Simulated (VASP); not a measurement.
# Nb2SiO (P4/mmm) in VASP: further runs

Runs on Nb2SiO. Level: PBE. Tasks: single point, relaxation of cell and atoms.

All numbers are computed with VASP 6.6.1; they aren't measurements. Logs are shortened: lines on timing, memory, paths and dates and some standing lists are left out, and cuts for length are marked.

## (1) The cell of the first run

The structure is tetragonal, space group P4/mmm (No. 123). The conventional cell has a = 4.333 Å, b = 4.333 Å, c = 2.954 Å, α = 90.00°, β = 90.00°, γ = 90.00°. Within 3.5 Å of Nb (site symmetry mmm) lie 4 Si at 2.62 Å and 4 O at 2.62 Å and 6 Nb at 2.95 to 3.06 Å. Si (site symmetry 4/mmm) has 8 Nb at 2.62 Å and 2 Si at 2.95 Å and 4 O at 3.06 Å within 3.5 Å. O (site symmetry 4/mmm) has 8 Nb at 2.62 Å and 2 O at 2.95 Å and 4 Si at 3.06 Å within 3.5 Å.

The cell was generated, and may not be a known phase.

## (2) Single point, PBE

INCAR reads:

```
PREC = Accurate ; ENCUT = 600
EDIFF = 1E-6 ; ISMEAR = 0
SIGMA = 0.15 ; LREAL = F
LASPH = T ; NELM = 120
ALGO = Normal ; ISIF = 2
LWAVE = F ; LCHARG = F
GGA = PE ; NBANDS = 26
GGA_COMPAT = F
```

KPOINTS reads:

```
regular mesh
0
Gamma
  4 4 4
```

POSCAR reads:

```
Nb2SiO
1.0
    4.3330941969      0.0000000000      0.0000000000
    0.0000000000      4.3330941969      0.0000000000
    0.0000000000      0.0000000000      2.9539621661
Nb Si O
2 1 1
Direct
    0.5000000000      0.0000000000      0.5000000000
    0.0000000000      0.5000000000      0.5000000000
    0.5000000000      0.5000000000      0.0000000000
    0.0000000000      0.0000000000      0.0000000000
```

Potentials or basis: VASP PAW PBE potentials, release 64 (Nb_sv, Si, O).

Launch:

```console
cat potpaw_PBE.64/Nb_sv/POTCAR potpaw_PBE.64/Si/POTCAR potpaw_PBE.64/O/POTCAR > POTCAR
mpirun -np 1 vasp_std > vasp.out
```

OUTCAR:

```text
PREC = Accurate
   ENCUT = 600
   EDIFF = 1E-6
   ISMEAR = 0
   LREAL = F
   LASPH = T
   NELM = 120
   ISIF = 2
   GGA = PE

 ion  position               nearest neighbor table
   1  0.500  0.000  0.500-   3 2.62   3 2.62   3 2.62   3 2.62
   2  0.000  0.500  0.500-   3 2.62   3 2.62   3 2.62   3 2.62
   3  0.500  0.500  0.000-   1 2.62   2 2.62   1 2.62   2 2.62   1 2.62   1 2.62   2 2.62   2 2.62

   4  0.000  0.000  0.000-

  LATTYP: Found a simple tetragonal cell.
 ALAT       =     4.3330941969
 C/A-ratio  =     0.6817211978

  Lattice vectors:

 A1 = (   4.3330941969,   0.0000000000,   0.0000000000)
 A2 = (   0.0000000000,   4.3330941969,   0.0000000000)
 A3 = (   0.0000000000,   0.0000000000,   2.9539621661)

Analysis of symmetry for initial positions (statically):
=====================================================================
 Subroutine PRICEL returns:
 Original cell was already a primitive cell.

 Routine SETGRP: Setting up the symmetry group for a
 simple tetragonal supercell.

 Subroutine GETGRP returns: Found 16 space group operations
 (whereof 16 operations were pure point group operations)
 out of a pool of 16 trial point group operations.

The static configuration has the point symmetry D_4h.

Analysis of symmetry for dynamics (positions and initial velocities):
=====================================================================
 Subroutine PRICEL returns:
 Original cell was already a primitive cell.

 Routine SETGRP: Setting up the symmetry group for a
 simple tetragonal supercell.

 Subroutine GETGRP returns: Found 16 space group operations
 (whereof 16 operations were pure point group operations)
 out of a pool of 16 trial point group operations.

The dynamic configuration has the point symmetry D_4h.

 Subroutine INISYM returns: Found 16 space group operations
 (whereof 16 operations are pure point group operations),
 and found     1 'primitive' translations

----------------------------------------------------------------------------------------

                                     Primitive cell

  volume of cell :      55.4627

[... 73 lines left out ...]
   NGX,Y,Z   is equivalent  to a cutoff of  13.81, 13.81, 13.51 a.u.
   NGXF,Y,Z  is equivalent  to a cutoff of  27.62, 27.62, 27.01 a.u.
 SYSTEM =  unknown system
   PREC   = accura    normal or accurate (medium, high low for compatibility)
   ISTART =      0    job   : 0-new  1-cont  2-samecut
   ICHARG =      2    charge: 1-file 2-atom 10-const
   ISPIN  =      1    spin polarized calculation?
   LNONCOLLINEAR =      F non collinear calculations
   LSORBIT =      F    spin-orbit coupling
   LASPH  =      T    aspherical Exc in radial PAW
   ENCUT  =  600.0 eV  44.10 Ry    6.64 a.u.   8.65  8.65  5.90*2*pi/ulx,y,z
   NELM   =    120;   NELMIN=  2; NELMDL= -5     # of ELM steps
   EDIFF  = 0.1E-05   stopping-criterion for ELM
   LREAL  =      F    real-space projection
[... 7 lines left out ...]
   TEBEG  =    0.0;   TEEND  =   0.0 temperature during run
   PSTRESS=    0.0 pullay stress
   NELECT =      36.0000    total number of electrons
   NUPDOWN=      -1.0000    fix difference up-down
   EMIN   =  10.00;   EMAX   =-10.00  energy-range for DOS
   EFERMI =   0.00;   METHOD = LEGACY
   ISMEAR =     0;   SIGMA  =   0.15  broadening in eV -4-tet -1-fermi 0-gaus
   EFERMI_NEDOS =   21; number of points for ismear=-14 and -15
   IALGO  =     38    algorithm
   IMIX   =      4    mixing-type and parameters
     AMIX     =   0.40;   BMIX     =  1.00
     AMIX_MAG =   1.60;   BMIX_MAG =  1.00
  volume/ion in A,a.u.               =      13.87        93.57
  Fermi-wavevector in a.u.,A,eV,Ry     =   1.417453  2.678597 27.336450  2.009172
  Thomas-Fermi vector in A             =   2.538681
   LORBIT       =      0    0 simple, 1 ext, 2 COOP (PROOUT), +10 PAW based schemes
   GGA     = PE    functional components
   LHFCALC =     F    Hartree Fock is set to
   AEXX    =    0.0000 exact exchange contribution
   IVDW    =     0    specifies the selected vdW correction
   LEPSILON=     F    determine dielectric tensor
   LRPA    =     F    only Hartree local field effects (RPA)
 non-spin polarized calculation
 Gauss-broadening in eV      SIGMA  =   0.15
  energy-cutoff  :      600.00
  volume of cell :       55.46
 maximum number of plane-waves:      1876
 NGX is ok and might be reduce to    36
   NGX = 17   NGY = 17   NGZ = 11

 number of electron      35.9999994 magnetization

 Free energy of the ion-electron system (eV)
  ---------------------------------------------------
  ext. energy  EPLUGINS =         0.00000000
  ---------------------------------------------------
  free energy    TOTEN  =       -32.60584253 eV

  energy without entropy =      -32.56340989  energy(sigma->0) =      -32.58462621

 E-fermi :  11.1620     XC(G=0): -12.2801

 val. band max:       11.1266857266   @ k =   0.2500   0.0000   0.0000
 cond. band min:      11.1753640043   @ k =   0.5000   0.5000   0.2500
 fundamental gap:      0.0486782777
 Fermi energy:        11.1619619286

 k-point     1 :       0.0000    0.0000    0.0000
  band No.  band energies     occupation
      1     -44.1548      2.00000
      2     -44.0561      2.00000
      3     -20.5031      2.00000
      4     -20.5031      2.00000
      5     -19.9804      2.00000
      6     -19.9804      2.00000
[... 511 lines left out ...]
     25      15.4865      0.00000
     26      16.6528      0.00000

------------------------ aborting loop because EDIFF is reached ----------------------------------------

  FORCE on cell =-STRESS in cart. coord.  units (eV):
  Direction    XX          YY          ZZ          XY          YZ          ZX
  --------------------------------------------------------------------------------------
  -------------------------------------------------------------------------------------
  Total       -0.0773633     -0.0773633     -0.0491656      0.0000000     -0.0000000      0.0000000
  in kB       -2.2348290     -2.2348290     -1.4202681      0.0000000     -0.0000000      0.0000000
  external PRESSURE =      -1.9633087 kB  Pullay stress =       0.0000000 kB

 VOLUME and BASIS-vectors are now :
 -----------------------------------------------------------------------------
  energy-cutoff  :      600.00
  volume of cell :       55.46
      direct lattice vectors                 reciprocal lattice vectors
     4.333094197  0.000000000  0.000000000     0.230781967  0.000000000  0.000000000
     0.000000000  4.333094197  0.000000000     0.000000000  0.230781967  0.000000000
     0.000000000  0.000000000  2.953962166     0.000000000  0.000000000  0.338528371

 POSITION                                       TOTAL-FORCE (eV/Angst)
 -----------------------------------------------------------------------------------
      2.16655      0.00000      1.47698         0.000000      0.000000      0.000000
      0.00000      2.16655      1.47698         0.000000      0.000000      0.000000
      2.16655      2.16655      0.00000         0.000000      0.000000      0.000000
      0.00000      0.00000      0.00000         0.000000      0.000000      0.000000
 -----------------------------------------------------------------------------------
    total drift:                                0.000000     -0.000000      0.000000

  FREE ENERGIE OF THE ION-ELECTRON SYSTEM (eV)
  ---------------------------------------------------
  free  energy   TOTEN  =       -32.6058425286 eV

  energy  without entropy=      -32.5634098936  energy(sigma->0) =      -32.58462621
```

OSZICAR:

```text
N       E                     dE             d eps       ncg     rms          rms(c)
DAV:   1     0.402735140717E+03    0.40274E+03   -0.20738E+04   936   0.156E+03
DAV:   2    -0.419097162577E+00   -0.40315E+03   -0.39114E+03  1022   0.552E+02
DAV:   3    -0.340552863954E+02   -0.33636E+02   -0.32491E+02  1736   0.118E+02
DAV:   4    -0.361535293968E+02   -0.20982E+01   -0.20460E+01  1360   0.251E+01
DAV:   5    -0.362710514279E+02   -0.11752E+00   -0.11729E+00  1616   0.596E+00    0.131E+01
DAV:   6    -0.330710055152E+02    0.32000E+01   -0.14941E+01  1362   0.262E+01    0.689E+00
DAV:   7    -0.326503794151E+02    0.42063E+00   -0.22903E+00  1448   0.105E+01    0.316E+00
DAV:   8    -0.325996596062E+02    0.50720E-01   -0.26442E-01  1294   0.374E+00    0.164E+00
DAV:   9    -0.326068834899E+02   -0.72239E-02   -0.83155E-02  1502   0.165E+00    0.524E-01
DAV:  10    -0.326058181855E+02    0.10653E-02   -0.87167E-03  1376   0.682E-01    0.232E-01
DAV:  11    -0.326058446346E+02   -0.26449E-04   -0.10385E-03  1210   0.282E-01    0.524E-02
DAV:  12    -0.326058465647E+02   -0.19301E-05   -0.19048E-04  1332   0.942E-02    0.151E-02
DAV:  13    -0.326058432921E+02    0.32726E-05   -0.14931E-05  1260   0.260E-02    0.807E-03
DAV:  14    -0.326058425286E+02    0.76358E-06   -0.23614E-06   790   0.120E-02
   1 F= -.32605843E+02 E0= -.32584626E+02  d E =-.424326E-01
```

stdout:

```text
POSCAR found type information on POSCAR NbSiO
 POSCAR found :  3 types and       4 ions
 scaLAPACK will be used
 LDA part: xc-table for (Slater+PW92), standard interpolation
 POSCAR, INCAR and KPOINTS ok, starting setup
 FFT: planning ... GRIDC
 FFT: planning ... GRID_SOFT
 FFT: planning ... GRID
 WAVECAR not read
 entering main loop
```

It took 24 s on 1 thread of Intel Xeon (Emerald Rapids), shared host; peak memory 0.19 GiB.

Results:

* Free energy: -32.6058 eV
* Pressure: -0.2 GPa
* Band gap on the k mesh: zero (bands 18 and 19 overlap by 2.36 eV)

Stress tensor (GPa, compression positive):
```
-0.22  0.00  0.00
 0.00 -0.22  0.00
 0.00  0.00 -0.14
```

Levels at points of the mesh, in eV from the Fermi level:
```csv
k point,band 14,band 15,band 16,band 17,band 18,band 19,band 20,band 21,band 22,band 23
"(0.00, 0.00, 0.00)",-3.13,-3.09,-2.38,-0.70,-0.16,-0.16,0.65,0.65,2.14,2.59
"(0.50, 0.00, 0.00)",-3.69,-2.83,-1.94,-1.33,0.09,0.20,0.71,1.17,1.91,2.74
"(0.50, 0.50, 0.00)",-3.12,-3.12,-2.16,-2.16,-0.98,2.07,2.07,2.61,2.74,3.03
"(0.00, 0.00, 0.50)",-6.00,-2.84,-2.84,-2.02,2.21,2.37,2.37,2.60,4.15,4.61
"(0.50, 0.00, 0.50)",-4.08,-3.65,-1.67,-0.36,-0.35,-0.10,0.94,1.68,2.03,2.18
"(0.50, 0.50, 0.50)",-3.15,-2.34,-2.34,-1.26,-0.34,0.39,0.39,0.69,0.78,0.78
```

Caveat: the k points lie up to 0.53 Å⁻¹ apart, too coarse for converged energies and pressures of a metal.

## (3) Relaxation of cell and atoms, PBE

This run uses another cell than the first one, of 11.46 Å³/atom.

INCAR reads:

```
SYSTEM = Nb2SiO
PREC = Accurate ; ENCUT = 600
EDIFF = 1E-7 ; ISMEAR = 0
SIGMA = 0.15 ; LREAL = .FALSE.
LASPH = .TRUE. ; NELM = 120
ALGO = Normal ; ISIF = 3
LWAVE = .FALSE. ; LCHARG = .FALSE.
GGA = PE ; IBRION = 2
NSW = 36 ; EDIFFG = -0.08
GGA_COMPAT = .FALSE. ; NELMIN = 4
```

KPOINTS reads:

```
regular mesh
0
G
  4 4 4
  0 0 0
```

POSCAR reads:

```
Nb2SiO
1.0
    3.5699012100      0.0000000000      0.0000000000
    0.0000000000      3.5699012100      0.0000000000
    0.0000000000      0.0000000000      3.5964569100
Nb Si O
2 1 1
Direct
    0.0000000000      0.5000000000      0.5000000000
    0.5000000000      0.0000000000      0.5000000000
    0.0000000000      0.0000000000      0.0000000000
    0.5000000000      0.5000000000      0.5000000000
```

Potentials or basis: VASP PAW PBE potentials, release 64 (Nb_sv, Si, O).

Launch:

```console
cat potpaw_PBE.64/Nb_sv/POTCAR potpaw_PBE.64/Si/POTCAR potpaw_PBE.64/O/POTCAR > POTCAR
mpirun -np 1 vasp_std > vasp.out
```

OUTCAR:

```text
SYSTEM = Nb2SiO
   PREC = Accurate
   ENCUT = 600
   EDIFF = 1E-7
   ISMEAR = 0
   LREAL = .FALSE.
   LASPH = .TRUE.
   NELM = 120
   ISIF = 3
   GGA = PE
   IBRION = 2
   NSW = 36
   EDIFFG = -0.08
   NELMIN = 4

 ion  position               nearest neighbor table
   1  0.000  0.500  0.500-   4 1.78   4 1.78   2 2.52   2 2.52   2 2.52   2 2.52   3 2.53   3 2.53
                             3 2.53   3 2.53
   2  0.500  0.000  0.500-   4 1.78   4 1.78   1 2.52   1 2.52   1 2.52   1 2.52   3 2.53   3 2.53
                             3 2.53   3 2.53
   3  0.000  0.000  0.000-   1 2.53   2 2.53   1 2.53   2 2.53   1 2.53   1 2.53   2 2.53   2 2.53

   4  0.500  0.500  0.500-   1 1.78   2 1.78   2 1.78   1 1.78

  LATTYP: Found a simple tetragonal cell.
 ALAT       =     3.5699012100
 C/A-ratio  =     1.0074387773

  Lattice vectors:

 A1 = (   3.5699012100,   0.0000000000,   0.0000000000)
 A2 = (   0.0000000000,   3.5699012100,   0.0000000000)
 A3 = (   0.0000000000,   0.0000000000,   3.5964569100)

Analysis of symmetry for initial positions (statically):
=====================================================================
 Subroutine PRICEL returns:
 Original cell was already a primitive cell.

 Routine SETGRP: Setting up the symmetry group for a
 simple tetragonal supercell.

 Subroutine GETGRP returns: Found 16 space group operations
 (whereof 16 operations were pure point group operations)
 out of a pool of 16 trial point group operations.

The static configuration has the point symmetry D_4h.

Analysis of symmetry for dynamics (positions and initial velocities):
=====================================================================
 Subroutine PRICEL returns:
 Original cell was already a primitive cell.

 Routine SETGRP: Setting up the symmetry group for a
 simple tetragonal supercell.

 Subroutine GETGRP returns: Found 16 space group operations
 (whereof 16 operations were pure point group operations)
 out of a pool of 16 trial point group operations.

The dynamic configuration has the point symmetry D_4h.

[... 108 lines left out ...]
   EMIN   =  10.00;   EMAX   =-10.00  energy-range for DOS
   EFERMI =   0.00;   METHOD = LEGACY
   ISMEAR =     0;   SIGMA  =   0.15  broadening in eV -4-tet -1-fermi 0-gaus
   EFERMI_NEDOS =   21; number of points for ismear=-14 and -15
   IALGO  =     38    algorithm
   IMIX   =      4    mixing-type and parameters
     AMIX     =   0.40;   BMIX     =  1.00
     AMIX_MAG =   1.60;   BMIX_MAG =  1.00
  volume/ion in A,a.u.               =      11.46        77.33
  Fermi-wavevector in a.u.,A,eV,Ry     =   1.510474  2.854382 31.042122  2.281532
  Thomas-Fermi vector in A             =   2.620659
   LORBIT       =      0    0 simple, 1 ext, 2 COOP (PROOUT), +10 PAW based schemes
   GGA     = PE    functional components
   LHFCALC =     F    Hartree Fock is set to
   AEXX    =    0.0000 exact exchange contribution
   IVDW    =     0    specifies the selected vdW correction
   LEPSILON=     F    determine dielectric tensor
   LRPA    =     F    only Hartree local field effects (RPA)
 conjugate gradient relaxation of ions
 non-spin polarized calculation
 Gauss-broadening in eV      SIGMA  =   0.15
  energy-cutoff  :      600.00
  volume of cell :       45.83
 maximum number of plane-waves:      1568
 NGX is ok and might be reduce to    30
   NGX = 15   NGY = 15   NGZ = 15

--------------------------------------- Ionic step        1  -------------------------------------------

 number of electron      36.0000006 magnetization

 Free energy of the ion-electron system (eV)
  ---------------------------------------------------
  ext. energy  EPLUGINS =         0.00000000
  ---------------------------------------------------
  free energy    TOTEN  =       -27.78728844 eV

  energy without entropy =      -27.77619442  energy(sigma->0) =      -27.78174143

------------------------ aborting loop because EDIFF is reached ----------------------------------------

  FORCE on cell =-STRESS in cart. coord.  units (eV):
  Direction    XX          YY          ZZ          XY          YZ          ZX
  --------------------------------------------------------------------------------------
  -------------------------------------------------------------------------------------
  Total       54.3297775     54.3297775     11.0806548      0.0000000      0.0000000     -0.0000000
  in kB     1899.1586752   1899.1586752    387.3367923      0.0000000      0.0000000     -0.0000000
  external PRESSURE =    1395.2180475 kB  Pullay stress =       0.0000000 kB
[... 1012 lines left out ...]
     21      11.5997      0.00000
     22      12.3996      0.00000

[... ionic steps 4 to 8 ...]

--------------------------------------- Ionic step        9  -------------------------------------------

 number of electron      36.0000010 magnetization

------------------------ aborting loop because EDIFF is reached ----------------------------------------
[... 71 lines left out ...]
--------------------------------------- Ionic step       11  -------------------------------------------

 number of electron      36.0000012 magnetization

 Free energy of the ion-electron system (eV)
  ---------------------------------------------------
  ext. energy  EPLUGINS =         0.00000000
  ---------------------------------------------------
  free energy    TOTEN  =       -35.09633694 eV

  energy without entropy =      -35.06198145  energy(sigma->0) =      -35.07915919

 E-fermi :  10.1768     XC(G=0): -11.7410

 val. band max:       10.1065820913   @ k =   0.0000   0.0000   0.2500
 cond. band min:      10.1967318534   @ k =   0.2500   0.0000   0.0000
 fundamental gap:      0.0901497621
 Fermi energy:        10.1767900771
[... 479 lines left out ...]
  FREE ENERGIE OF THE ION-ELECTRON SYSTEM (eV)
  ---------------------------------------------------
  free  energy   TOTEN  =       -35.0963369404 eV

  energy  without entropy=      -35.0619814490  energy(sigma->0) =      -35.07915919

 reached required accuracy - stopping structural energy minimisation
```

Run time: 6.7 min. Hardware: 1 thread of Intel Xeon 8481C, shared host; peak memory 0.19 GiB.

Results:

| Quantity | Value |
| --- | --- |
| Free energy | -35.0963 eV |
| Relaxed volume | 15.00 Å³/atom |
| Relaxed cell | a = 4.202 Å, b = 4.202 Å, c = 3.399 Å, α = 90.00°, β = 90.00°, γ = 90.00° |
| Space group after relaxing (to 0.1 Å) | P4/mmm (No. 123) |
| Pressure after relaxing | 0.0 GPa |
| Band gap on the k mesh | zero (bands 18 and 19 overlap by 0.87 eV) |

Final structure:
```yaml
crystal:
  lattice:
    - [4.20152, 0.00000, 0.00000]
    - [0.00000, 4.20152, 0.00000]
    - [0.00000, 0.00000, 3.39888]
  atoms:
    - { symbol: Nb, position: [0.00000, 0.50000, 0.50000] }
    - { symbol: Nb, position: [0.50000, 0.00000, 0.50000] }
    - { symbol: Si, position: [0.00000, 0.00000, 0.00000] }
    - { symbol: O, position: [0.50000, 0.50000, 0.50000] }
```

Caveat: the k points lie up to 0.46 Å⁻¹ apart in the final cell, too coarse for converged energies and pressures of a metal; the volume moved by over 15 % at a fixed basis, so the end points are rough.

The gap in the log of VASP goes by the Fermi energy; the results here count the filled bands.